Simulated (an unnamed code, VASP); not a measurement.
## AlGa3N4: VASP beside the unnamed code

File INCAR:

```
  PREC = Accurate
  ENCUT = 520
  EDIFF = 1E-6
  ISMEAR = 0
  SIGMA = 0.05
  LREAL = Auto
  LASPH = T
  NELM = 100
  ALGO = Normal
  ISIF = 2
  LWAVE = F
  LCHARG = F
  GGA = PS
  NBANDS = 76
  LUSENCCL = F
```

Contents of KPOINTS:

```
regular mesh
0
Gamma
  8 5 3
```

Contents of POSCAR:

```
AlGa3N4
1.0
    0.0000000000     -3.1649847989      0.0000000000
    0.0035856878      0.0000000000     -5.4784941327
   10.2847023913     -0.3164984799      0.0002430091
Al Ga N
2 6 8
Direct
    0.4154348289      0.3326423761      0.8456517113
    0.4654348289      0.3326423761      0.3456517113
    0.4905091649      0.6650804199      0.0949083513
    0.4405091649      0.6650804199      0.5949083513
   -0.0094863692      0.1684429999      0.0948636924
   -0.0594863692      0.1684429999      0.5948636924
   -0.0345280891      0.8338194712      0.3452808907
   -0.0845280891      0.8338194712      0.8452808907
    0.4094815623      0.6599025845      0.9051843767
    0.4594815623      0.6599025845      0.4051843767
   -0.0904172990      0.1736239410      0.9041729896
   -0.0404172990      0.1736239410      0.4041729896
   -0.0155571820      0.8337837128      0.1555718196
   -0.0655571820      0.8337837128      0.6555718196
    0.4839033827      0.3327034946      0.1609661733
    0.4339033827      0.3327034946      0.6609661733
```

Input for the unnamed code:

```yaml
crystal:
  lattice:
    - [0.0, -3.1649847989, 0.0]
    - [0.0035856878, 0.0, -5.4784941327]
    - [10.2847023913, -0.3164984799, 0.0002430091]
  atoms:
    - { symbol: Al, position: [0.4154348289, 0.3326423761, 0.8456517113] }
    - { symbol: Al, position: [0.4654348289, 0.3326423761, 0.3456517113] }
    - { symbol: Ga, position: [0.4905091649, 0.6650804199, 0.0949083513] }
    - { symbol: Ga, position: [0.4405091649, 0.6650804199, 0.5949083513] }
    - { symbol: Ga, position: [-0.0094863692, 0.1684429999, 0.0948636924] }
    - { symbol: Ga, position: [-0.0594863692, 0.1684429999, 0.5948636924] }
    - { symbol: Ga, position: [-0.0345280891, 0.8338194712, 0.3452808907] }
    - { symbol: Ga, position: [-0.0845280891, 0.8338194712, 0.8452808907] }
    - { symbol: "N", position: [0.4094815623, 0.6599025845, 0.9051843767] }
    - { symbol: "N", position: [0.4594815623, 0.6599025845, 0.4051843767] }
    - { symbol: "N", position: [-0.090417299, 0.173623941, 0.9041729896] }
    - { symbol: "N", position: [-0.040417299, 0.173623941, 0.4041729896] }
    - { symbol: "N", position: [-0.015557182, 0.8337837128, 0.1555718196] }
    - { symbol: "N", position: [-0.065557182, 0.8337837128, 0.6555718196] }
    - { symbol: "N", position: [0.4839033827, 0.3327034946, 0.1609661733] }
    - { symbol: "N", position: [0.4339033827, 0.3327034946, 0.6609661733] }
basis:
  ecutwfc: 420
kpoints:
  mp_grid: { grid: [8, 5, 3] }
hamiltonian:
  xc: pbesol
scf:
  occupations: { method: gaussian, width: 0.05 }
output:
  forces: true
  stress: true
  eigenvalues: true
```

Alike in both runs: task single point; functional PBEsol; k mesh 8 × 5 × 3; occupations gaussian, width 0.05 eV; no spin polarisation.

|  | VASP | unnamed code |
| --- | --- | --- |
| version | VASP 6.6.1 | unnamed code |
| potentials or method | VASP PAW PBE potentials, release 64 (Al, Ga_d, N) | scalar-relativistic, plane waves, PAW |
| plane-wave cutoff (eV) | 520 | 420 |
| valence electrons in the cell | 124 | 124 |

The unnamed code gave:

- gap on the k mesh at the Fermi level (eV): 2.27
- least direct gap on the mesh (eV): 2.27
- pressure (GPa): -0.2
- traceless stress, the component that is largest in VASP (GPa): 2.58
- rms of the force components (eV/Å): 0.136

Problem. What did VASP give for the same quantities?

Solution. gap on the k mesh at the Fermi level (eV): 2.29; least direct gap on the mesh (eV): 2.29; pressure (GPa): -0.4; traceless stress, the component that is largest in VASP (GPa): 2.59; rms of the force components (eV/Å): 0.137.

VASP's potentials were made for PBE, not for PBEsol. Atom by atom the forces differ by 0.004 eV/Å (rms over components).

Time and hardware:

|  | VASP | unnamed code |
| --- | --- | --- |
| wall time | not given | 42 s |
| run on | 1 MPI rank | 2 threads |
| processor | AMD EPYC 7R13 (Zen 3) | Arm Neoverse V2 |
| GPUs | 1 NVIDIA H100 GPU | none |
| launch command | `mpirun -np 1 vasp_std > vasp.out` | `dft run input.yaml --threads 2 --pin off --max-ram 5120MiB --backend cpu --events-out ev --progress --plain --runs-dir out` |

Each run was timed once on a shared host, so it is rough. A run may also have computed things that aren't shown. The unnamed code was a development build. These times show the scale of the cost.
